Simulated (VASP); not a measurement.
# SnSe2 (P-3m1) in VASP: notebook

The runs below take SnSe2 through relaxation of cell and atoms, single point, with PBE+D3(BJ), RPBE.

Program: VASP 6.6.1. These are calculated values, not measurements. Logs are shortened: lines on timing, memory, paths and dates and some standing lists are left out, and cuts for length are marked.

### 1 The cell of the first run

Symmetry: P-3m1, No. 164, trigonal system. Conventional cell: a = 3.811 Å, b = 3.811 Å, c = 6.136 Å, α = 90.00°, β = 90.00°, γ = 120.00°. Sn (site symmetry -3m) has 6 Se at 2.68 Å within 3.5 Å. Within 3.5 Å of Se (site symmetry 3m) lie 3 Sn at 2.68 Å.

### 2 Relaxation of cell and atoms, PBE+D3(BJ)

INCAR reads:

```
PREC     = Accurate       # precision mode
ENCUT    = 500            # plane-wave cutoff, eV
EDIFF    = 1E-7           # SCF threshold, eV
ISMEAR   = 0              # smearing method
SIGMA    = 0.01           # smearing width, eV
LREAL    = F              # projectors in reciprocal space
LASPH    = T              # aspherical terms in the spheres
NELM     = 120            # most SCF steps
ALGO     = Normal         # electronic algorithm
ISIF     = 3              # what is computed and relaxed
LWAVE    = F              # write WAVECAR
LCHARG   = F              # write CHGCAR
GGA      = PE             # functional
IVDW     = 12             # dispersion correction
IBRION   = 2              # ionic algorithm
NSW      = 80             # ionic steps
EDIFFG   = -0.05          # ionic threshold
GGA_COMPAT= F            
NELMIN   = 4
```

KPOINTS reads:

```
Automatic mesh
0
Gamma
  6 6 4
```

POSCAR reads:

```
SnSe2
1.0
    3.8110000000      0.0000000000      0.0000000000
   -1.9055000000      3.3004228138      0.0000000000
    0.0000000000      0.0000000000      6.1360000000
Sn Se
1 2
Direct
    0.0000000000      0.0000000000      0.0000000000
    0.3333333333      0.6666666667      0.2490000000
    0.6666666667      0.3333333333      0.7510000000
```

Potentials or basis: VASP PAW PBE potentials, release 64 (Sn_d, Se).

Command:

```
cat potpaw_PBE.64/Sn_d/POTCAR potpaw_PBE.64/Se/POTCAR > POTCAR
mpirun -np 1 vasp_std > vasp.out
```

OUTCAR:

```text
PREC = Accurate
   ENCUT = 500
   EDIFF = 1E-7
   ISMEAR = 0
   LREAL = F
   LASPH = T
   NELM = 120
   ISIF = 3
   GGA = PE
   IVDW = 12
   IBRION = 2
   NSW = 80
   EDIFFG = -0.05
   NELMIN = 4
 IVDW          = 12

 ion  position               nearest neighbor table
   1  0.000  0.000  0.000-   2 2.68   3 2.68   2 2.68   3 2.68   3 2.68   2 2.68
   2  0.333  0.667  0.249-   1 2.68   1 2.68   1 2.68
   3  0.667  0.333  0.751-   1 2.68   1 2.68   1 2.68

  LATTYP: Found a hexagonal cell.
 ALAT       =     3.8110000000
 C/A-ratio  =     1.6100760955

  Lattice vectors:

 A1 = (   3.8110000000,   0.0000000000,   0.0000000000)
 A2 = (  -1.9055000000,   3.3004228138,   0.0000000000)
 A3 = (   0.0000000000,   0.0000000000,   6.1360000000)

Analysis of symmetry for initial positions (statically):
=====================================================================
 Subroutine PRICEL returns:
 Original cell was already a primitive cell.

 Routine SETGRP: Setting up the symmetry group for a
 hexagonal supercell.

 Subroutine GETGRP returns: Found 12 space group operations
 (whereof 12 operations were pure point group operations)
 out of a pool of 24 trial point group operations.

The static configuration has the point symmetry D_3d.

Analysis of symmetry for dynamics (positions and initial velocities):
=====================================================================
 Subroutine PRICEL returns:
 Original cell was already a primitive cell.

 Routine SETGRP: Setting up the symmetry group for a
 hexagonal supercell.

 Subroutine GETGRP returns: Found 12 space group operations
 (whereof 12 operations were pure point group operations)
 out of a pool of 24 trial point group operations.

The dynamic configuration has the point symmetry D_3d.

 Subroutine INISYM returns: Found 12 space group operations
 (whereof 12 operations are pure point group operations),
 and found     1 'primitive' translations

----------------------------------------------------------------------------------------

                                     Primitive cell

  volume of cell :      77.1781

  direct lattice vectors                    reciprocal lattice vectors
     3.811000000  0.000000000  0.000000000     0.262398321  0.151495741  0.000000000
    -1.905500000  3.300422814  0.000000000     0.000000000  0.302991482  0.000000000
     0.000000000  0.000000000  6.136000000     0.000000000  0.000000000  0.162972621

  length of vectors
     3.811000000  3.811000000  6.136000000     0.302991482  0.302991482  0.162972621

  position of ions in fractional coordinates (direct lattice)
     0.000000000  0.000000000  0.000000000
     0.333333333  0.666666667  0.249000000
     0.666666667  0.333333333  0.751000000

  ion indices of the primitive-cell ions
   primitive index   ion index
                 1           1
                 2           2
                 3           3

----------------------------------------------------------------------------------------

 KPOINTS: Automatic mesh

Automatic generation of k-mesh.
 Grid dimensions read from file:
 generate k-points for:    6    6    4

 Generating k-lattice:

  Cartesian coordinates                     Fractional coordinates (reciprocal lattice)
     0.043733053  0.025249290  0.000000000     0.166666667  0.000000000  0.000000000
     0.000000000  0.050498580  0.000000000     0.000000000  0.166666667  0.000000000
     0.000000000  0.000000000  0.040743155     0.000000000  0.000000000  0.250000000

  Length of vectors
     0.050498580  0.050498580  0.040743155

  Shift w.r.t. Gamma in fractional coordinates (k-lattice)
     0.000000000  0.000000000  0.000000000

 Subroutine IBZKPT returns following result:
 ===========================================

 Found     24 irreducible k-points:

 Following reciprocal coordinates:
            Coordinates               Weight
  0.000000  0.000000  0.000000      1.000000
  0.166667 -0.000000  0.000000      6.000000
  0.333333  0.000000  0.000000      6.000000
  0.500000  0.000000  0.000000      3.000000
[... 37 lines left out ...]
   GGA     = PE    functional components
   LHFCALC =     F    Hartree Fock is set to
   AEXX    =    0.0000 exact exchange contribution
   IVDW    =    12    specifies the selected vdW correction
   LEPSILON=     F    determine dielectric tensor
   LRPA    =     F    only Hartree local field effects (RPA)
 conjugate gradient relaxation of ions
 non-spin polarized calculation
 Gauss-broadening in eV      SIGMA  =   0.01
  energy-cutoff  :      500.00
  volume of cell :       77.18
 maximum number of plane-waves:      1968
   NGX = 13   NGY = 13   NGZ = 23

--------------------------------------- Ionic step        1  -------------------------------------------

 number of electron      26.0000006 magnetization

 Free energy of the ion-electron system (eV)
  ---------------------------------------------------
  ext. energy  EPLUGINS =         0.00000000
  ---------------------------------------------------
  free energy    TOTEN  =       -11.73726014 eV

  energy without entropy =      -11.73726014  energy(sigma->0) =      -11.73726014

------------------------ aborting loop because EDIFF is reached ----------------------------------------

 Edisp (eV)   -1.08284

 E8    (eV) :    -0.4736

  FORCE on cell =-STRESS in cart. coord.  units (eV):
  Direction    XX          YY          ZZ          XY          YZ          ZX
  --------------------------------------------------------------------------------------
  -------------------------------------------------------------------------------------
  Total       1.38910     1.38910     2.04477     0.00000     0.00000     0.00000
  in kB      28.83707    28.83707    42.44830     0.00000     0.00000     0.00000
  external pressure =       33.37 kB  Pullay stress =        0.00 kB
[... 100 lines left out ...]
  FREE ENERGIE OF THE ION-ELECTRON SYSTEM (eV)
  ---------------------------------------------------
  free  energy   TOTEN  =       -12.8713139993 eV

  energy  without entropy=      -12.8713139993  energy(sigma->0) =      -12.87131400

 E-fermi :   3.9622     XC(G=0):  -9.3735

 val. band max:        3.8974105954   @ k =   0.1667  -0.0000   0.0000
 cond. band min:       4.5940118544   @ k =   0.5000   0.0000   0.5000
 fundamental gap:      0.6966012590
 Fermi energy:         3.9622011800

 k-point     1 :       0.0000    0.0000    0.0000
  band No.  band energies     occupation
      1     -17.3056      2.00000
      2     -17.3056      2.00000
      3     -17.2694      2.00000
      4     -17.2583      2.00000
      5     -17.2583      2.00000
      6      -9.7919      2.00000
[... 9 lines left out ...]
     16       8.5840      0.00000
     17       8.5840      0.00000
[... 443 lines left out ...]
      1     -17.3189      2.00000
      2     -17.3189      2.00000
      3     -17.2589      2.00000
      4     -17.2589      2.00000
      5     -17.2392      2.00000
      6      -7.8174      2.00000
[... 9 lines left out ...]
     16       8.3245      0.00000
     17       9.8546      0.00000

[... ionic steps 4 to 7 ...]

--------------------------------------- Ionic step        8  -------------------------------------------

 number of electron      26.0000011 magnetization

------------------------ aborting loop because EDIFF is reached ----------------------------------------

 Edisp (eV)   -1.07425

 E8    (eV) :    -0.4701
[... 71 lines left out ...]
  energy  without entropy=      -12.8856900595  energy(sigma->0) =      -12.88569006

--------------------------------------- Ionic step       10  -------------------------------------------

 number of electron      26.0000015 magnetization

 Free energy of the ion-electron system (eV)
  ---------------------------------------------------
  ext. energy  EPLUGINS =         0.00000000
  ---------------------------------------------------
  free energy    TOTEN  =       -11.79665739 eV

  energy without entropy =      -11.79665739  energy(sigma->0) =      -11.79665739

 E-fermi :   4.3948     XC(G=0):  -9.5561

 val. band max:        4.3273043143   @ k =   0.1667  -0.0000   0.0000
 cond. band min:       4.9612939532   @ k =   0.5000   0.0000   0.2500
 fundamental gap:      0.6339896389
 Fermi energy:         4.3947973958

 k-point     1 :       0.0000    0.0000    0.0000
  band No.  band energies     occupation
      1     -16.9896      2.00000
      2     -16.9896      2.00000
      3     -16.9567      2.00000
      4     -16.9451      2.00000
      5     -16.9451      2.00000
      6      -9.5131      2.00000
[... 9 lines left out ...]
     16       8.8951      0.00000
     17       8.8951      0.00000
[... 492 lines left out ...]
  FREE ENERGIE OF THE ION-ELECTRON SYSTEM (eV)
  ---------------------------------------------------
  free  energy   TOTEN  =       -12.8868921963 eV

  energy  without entropy=      -12.8868921963  energy(sigma->0) =      -12.88689220

 reached required accuracy - stopping structural energy minimisation
```

Wall time 4.1 min (1 thread of Intel Xeon (Emerald Rapids), shared host); peak memory 0.22 GiB.

What came out:

```yaml
Free_energy: -12.8869 eV
Relaxed_volume: 25.61 Å³/atom
Relaxed_cell: a = 3.840 Å, b = 3.840 Å, c = 6.018 Å, α = 90.00°, β = 90.00°, γ = 120.00°
Space_group_after_relaxing_to_0.1_Å: P-3m1 (No. 164)
Energy_gained_by_relaxing: 22.3 meV/atom
Ionic_steps: 10
Pressure_after_relaxing: 0.0 GPa
Largest_force_after_relaxing: 0.029 eV/Å
Band_gap_on_the_k_mesh: 0.63 eV (least direct gap 0.82 eV)
Dispersion_energy_per_atom: -0.363 eV
```

Forces in eV/Å, atoms in the order of the input:
```
Sn   0.000  0.000  0.000
Se   0.000  0.000 -0.029
Se   0.000  0.000  0.029
```

The path:
| step | energy change (eV) | largest force (eV/Å) | pressure (GPa) | volume (Å³) |
| --- | --- | --- | --- | --- |
| 1 | 0.0000 | 0.8084 | 3.34 | 77.18 |
| 2 | -0.0191 | 0.2923 | -2.86 | 83.32 |
| 3 | -0.0512 | 0.1599 | -0.41 | 80.50 |
| 4 | -0.0512 | 0.1716 | -0.34 | 80.43 |
| 5 | -0.0548 | 0.1271 | -0.21 | 79.92 |
| 6 | -0.0568 | 0.0569 | 0.00 | 79.13 |
| 7 | -0.0591 | 0.0440 | -0.03 | 78.82 |
| 8 | -0.0644 | 0.0065 | -0.08 | 77.89 |
| 9 | -0.0656 | 0.0671 | 0.02 | 76.00 |
| 10 | -0.0668 | 0.0293 | -0.04 | 76.84 |

Final structure:
```cif
data_structure
_symmetry_space_group_name_H-M 'P 1'
_symmetry_Int_Tables_number 1
_cell_length_a 3.8395
_cell_length_b 3.8395
_cell_length_c 6.0184
_cell_angle_alpha 90.000
_cell_angle_beta 90.000
_cell_angle_gamma 120.000
_cell_volume 76.84
loop_
_atom_site_label
_atom_site_type_symbol
_atom_site_fract_x
_atom_site_fract_y
_atom_site_fract_z
_atom_site_occupancy
Sn1 Sn 0.00000 0.00000 0.00000 1
Se1 Se 0.33333 0.66667 0.26539 1
Se2 Se 0.66667 0.33333 0.73461 1
```

Levels at points of the mesh, in eV from the valence-band top:
| k point | band 10 | band 11 | band 12 | band 13 | band 14 | band 15 | band 16 | band 17 |
| --- | --- | --- | --- | --- | --- | --- | --- | --- |
| (0.00, 0.00, 0.00) | -0.63 | -0.46 | -0.46 | -0.04 | 0.78 | 3.01 | 4.57 | 4.57 |
| (0.50, 0.00, 0.00) | -3.15 | -2.57 | -1.60 | -0.29 | 1.19 | 3.58 | 4.97 | 5.09 |
| (0.00, 0.00, 0.50) | -0.79 | -0.79 | -0.20 | -0.20 | 2.48 | 2.86 | 4.19 | 4.19 |
| (0.50, 0.00, 0.50) | -2.28 | -1.97 | -1.02 | -0.90 | 0.68 | 3.97 | 4.60 | 5.81 |

Caveat: semilocal functionals underestimate gaps, and a narrow one can read as zero; spin-orbit coupling is left out, which moves the levels of the heavy elements; the relaxation stopped at a loose force limit of 0.05 eV/Å, so its end isn't a converged minimum.

### 3 Single point, PBE+D3(BJ)

This run uses another cell than the first one, of 25.61 Å³/atom.

INCAR reads:

```
SYSTEM = SnSe2
PREC = Accurate
ENCUT = 500
EDIFF = 1E-6
ISMEAR = 0
SIGMA = 0.01
LREAL = .False.
LASPH = .True.
NELM = 120
ALGO = Normal
ISIF = 2
LWAVE = .False.
LCHARG = .False.
GGA = PE
IVDW = 12
NBANDS = 20
GGA_COMPAT = .False.
```

KPOINTS reads:

```
regular mesh
0
Gamma
  6 6 4
  0 0 0
```

POSCAR reads:

```
SnSe2
1.0
    3.8420846923      0.0000000000      0.0000000000
   -1.9210423462      3.3273429471      0.0000000000
    0.0000000000      0.0000000000      6.0107116692
Sn Se
1 2
Direct
    0.0000000000      0.0000000000      0.0000000000
    0.3333333333      0.6666666667      0.2647495794
    0.6666666667      0.3333333333      0.7352504206
```

Potentials or basis: VASP PAW PBE potentials, release 64 (Sn_d, Se).

Command:

```
cat potpaw_PBE.64/Sn_d/POTCAR potpaw_PBE.64/Se/POTCAR > POTCAR
mpirun -np 1 vasp_std > vasp.out
```

Run time: 27 s. Hardware: 1 thread of Intel Xeon 8481C, shared host; peak memory 0.21 GiB.

Results (log left out):

```yaml
Free_energy: -12.8870 eV
Pressure: 0.1 GPa
Largest_force: 0.017 eV/Å
Band_gap_on_the_k_mesh: 0.63 eV (least direct gap 0.80 eV)
Dispersion_energy_per_atom: -0.363 eV
```

Forces on the atoms (eV/Å):
```
Sn   0.000  0.000  0.000
Se   0.000  0.000  0.017
Se   0.000  0.000 -0.017
```

Levels at points of the mesh, in eV from the valence-band top:
| k point | band 9 | band 10 | band 11 | band 12 | band 13 | band 14 | band 15 | band 16 | band 17 | band 18 |
| --- | --- | --- | --- | --- | --- | --- | --- | --- | --- | --- |
| (0.00, 0.00, 0.00) | -0.65 | -0.65 | -0.48 | -0.48 | -0.03 | 0.77 | 2.98 | 4.55 | 4.55 | 8.16 |
| (0.50, 0.00, 0.00) | -4.28 | -3.15 | -2.59 | -1.59 | -0.30 | 1.18 | 3.58 | 4.98 | 5.10 | 6.92 |
| (0.00, 0.00, 0.50) | -2.35 | -0.81 | -0.81 | -0.22 | -0.22 | 2.45 | 2.84 | 4.17 | 4.17 | 7.46 |
| (0.50, 0.00, 0.50) | -4.93 | -2.31 | -1.97 | -1.02 | -0.91 | 0.69 | 3.99 | 4.60 | 5.81 | 6.04 |

Caveat: semilocal functionals underestimate gaps, and a narrow one can read as zero; spin-orbit coupling is left out, which moves the levels of the heavy elements. A k mesh can miss the band edges.

### 4 Relaxation of cell and atoms, RPBE

INCAR reads:

```
SYSTEM = SnSe2
ALGO = Normal
EDIFF = 1E-7
EDIFFG = -0.05
ENCUT = 500
GGA = RP
GGA_COMPAT = .False.
IBRION = 2
ISIF = 3
ISMEAR = 0
LASPH = .True.
LCHARG = .False.
LREAL = .False.
LWAVE = .False.
NELM = 120
NELMIN = 4
NSW = 80
PREC = Accurate
SIGMA = 0.01
```

KPOINTS reads:

```
k-points
0
Gamma
  6 6 4
  0 0 0
```

POSCAR reads:

```
SnSe2
1.0
    3.8110000000      0.0000000000      0.0000000000
   -1.9055000000      3.3004228138      0.0000000000
    0.0000000000      0.0000000000      6.1360000000
Sn Se
1 2
Direct
    0.0000000000      0.0000000000      0.0000000000
    0.3333333333      0.6666666667      0.2490000000
    0.6666666667      0.3333333333      0.7510000000
```

Command:

```
cat potpaw_PBE.64/Sn_d/POTCAR potpaw_PBE.64/Se/POTCAR > POTCAR
mpirun -np 1 vasp_std > vasp.out
```

It took 4.1 min on 1 thread of Intel Xeon 8481C, shared host; peak memory 0.21 GiB.

The run converged. Its results:

| Quantity | Value |
| --- | --- |
| Free energy | -10.9655 eV |
| Relaxed volume | 35.01 Å³/atom |
| Relaxed cell | a = 3.921 Å, b = 3.921 Å, c = 7.887 Å, α = 90.00°, β = 90.00°, γ = 120.00° |
| Space group after relaxing (to 0.1 Å) | P-3m1 (No. 164) |
| Energy gained by relaxing | 92.2 meV/atom |
| Ionic steps | 15 |
| Pressure after relaxing | 0.0 GPa |
| Largest force after relaxing | 0.037 eV/Å |
| Band gap on the k mesh | 0.85 eV (least direct gap 1.13 eV) |

Forces in eV/Å, atoms in the order of the input:
```
Sn   0.000  0.000  0.000
Se   0.000  0.000  0.037
Se   0.000  0.000 -0.037
```

Stress tensor (GPa, compression positive):
```
-0.02  0.00  0.00
 0.00 -0.02  0.00
 0.00  0.00  0.16
```

Step by step:
```
step  energy change (eV)  largest force (eV/Å)  pressure (GPa)  volume (Å³)
   1              0.0000                0.8400            7.49        77.18
   2             -0.0908                0.8512           -3.42        91.39
   3             -0.1825                0.2509            0.16        84.92
   4             -0.1825                0.2331            0.27        84.76
   5             -0.1888                0.2115            0.24        85.27
   6             -0.2052                0.1447            0.16        86.82
   7             -0.2280                0.0026            0.12        89.95
   8             -0.2351                0.3172            0.36        96.32
   9             -0.2395                0.2909            0.26        96.92
  10             -0.2502                0.2143           -0.03        98.73
  11             -0.2630                0.0726           -0.50       102.33
  12             -0.2638                0.1705           -1.16       109.49
  13             -0.2669                0.0370           -0.83       105.90
  14             -0.2744                0.0023           -0.37       105.43
  15             -0.2766                0.0369            0.04       105.02
```

Final structure:
```xyz
3
Lattice="3.9212 0.0000 0.0000 -1.9606 3.3959 0.0000 0.0000 0.0000 7.8869" Properties=species:S:1:pos:R:3 pbc="T T T"
Sn    0.0000    0.0000    0.0000
Se    0.0000    2.2639    1.5900
Se    1.9606    1.1320    6.2969
```

Levels at points of the mesh, in eV from the valence-band top:
```
           k point  band 10  band 11  band 12  band 13  band 14  band 15  band 16  band 17
(0.00, 0.00, 0.00)    -0.46    -0.46    -0.10    -0.10     1.28     3.10     4.56     4.56
(0.50, 0.00, 0.00)    -2.08    -2.07    -0.55    -0.26     0.91     4.09     5.71     5.93
(0.00, 0.00, 0.50)    -0.46    -0.46    -0.09    -0.09     1.68     3.05     4.55     4.55
(0.50, 0.00, 0.50)    -2.07    -1.99    -0.53    -0.28     0.85     4.25     5.32     5.79
```

Caveat: the volume moved by over 15 % at a fixed basis, so the end points are rough; the PAW data sets were made with another functional, which shifts forces and pressure a little; spin-orbit coupling is left out, which moves the levels of the heavy elements; this functional lacks dispersion, which binds layers or chains, so the pressure and a relaxed spacing across them are unreliable; the relaxation stopped at a loose force limit of 0.05 eV/Å, so its end isn't a converged minimum.

### 5 Summary

```tsv
task	level	cell	gap on the mesh (eV)	pressure (GPa)	relaxed volume (Å³/atom)	largest force (eV/Å)
relaxation of cell and atoms	PBE+D3(BJ)	relaxed from a = 3.811, b = 3.811, c = 6.136 Å, angles 90.0, 90.0, 120.0°, 3 atoms, atomic positions A	0.63	0.0	25.61	0.03
single point	PBE+D3(BJ)	a = 3.842, b = 3.842, c = 6.011 Å, angles 90.0, 90.0, 120.0°, 3 atoms, atomic positions B	0.63	0.1	-	0.02
relaxation of cell and atoms	RPBE	relaxed from a = 3.811, b = 3.811, c = 6.136 Å, angles 90.0, 90.0, 120.0°, 3 atoms, atomic positions A	0.85	0.0	35.01	0.04
```

Alike in all rows: potentials or basis VASP PAW PBE potentials, release 64 (Sn_d, Se); no spin polarisation; k mesh 6 × 6 × 4; cutoff (eV) 500; smearing gaussian 0.01 eV.

Caveats: spin-orbit coupling is left out, which moves the levels of the heavy elements; semilocal functionals underestimate gaps, and a narrow one can read as zero (at least some runs); the relaxation stopped at a loose force limit of 0.05 eV/Å, so its end isn't a converged minimum (at least some runs); the volume moved by over 15 % at a fixed basis, so the end points are rough (at least some runs); the PAW data sets were made with another functional, which shifts forces and pressure a little (at least some runs); this functional lacks dispersion, which binds layers or chains, so the pressure and a relaxed spacing across them are unreliable (at least some runs).

Absolute energies hang on the potentials; compare differences alone.
